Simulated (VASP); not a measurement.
VSiSeS, 4 atoms in the cell. The cell holds a slab with vacuum, 4 atoms: a = 3.221 Å, b = 3.221 Å, c = 20.357 Å, α = 90.00°, β = 90.00°, γ = 120.00°. 

| Item | Value |
| --- | --- |
| Program | VASP 6.6.1 |
| Task | single point |
| Functional | PBE |
| Dispersion | D3(BJ) |
| Potentials or basis | VASP PAW PBE potentials, release 64 (V_sv, S, Se, Si) |
| Cutoff | 400 eV |
| k mesh | 9 × 9 × 1 |
| Occupations | gaussian, width 0.1 eV |
| Spin | collinear spin, ferromagnetic start |
| Starting moments | [0.51, 0.0, 0.0, 2.0] μB |
| Dipole correction | yes |
| Further INCAR settings | ALGO = Normal; EDIFF = 1e-06; NBANDS = 26; NELMDL = -8 |

Potentials or basis: VASP PAW PBE potentials, release 64 (V_sv, S, Se, Si).

Run with:

```console
$ cat potpaw_PBE.64/V_sv/POTCAR potpaw_PBE.64/S/POTCAR potpaw_PBE.64/Se/POTCAR potpaw_PBE.64/Si/POTCAR > POTCAR
$ mpirun -np 1 vasp_std > vasp.out
```

Hardware: 1 thread of Intel(R) Xeon(R) 6975P-C (Granite Rapids) (shared host).

Q: Estimate the wall time of this run.

A: Run time: 6.1 min on 1 thread of Intel(R) Xeon(R) 6975P-C (Granite Rapids), on a shared host, peak memory 0.47 GiB. Counts: scf iterations 36, k points 41.
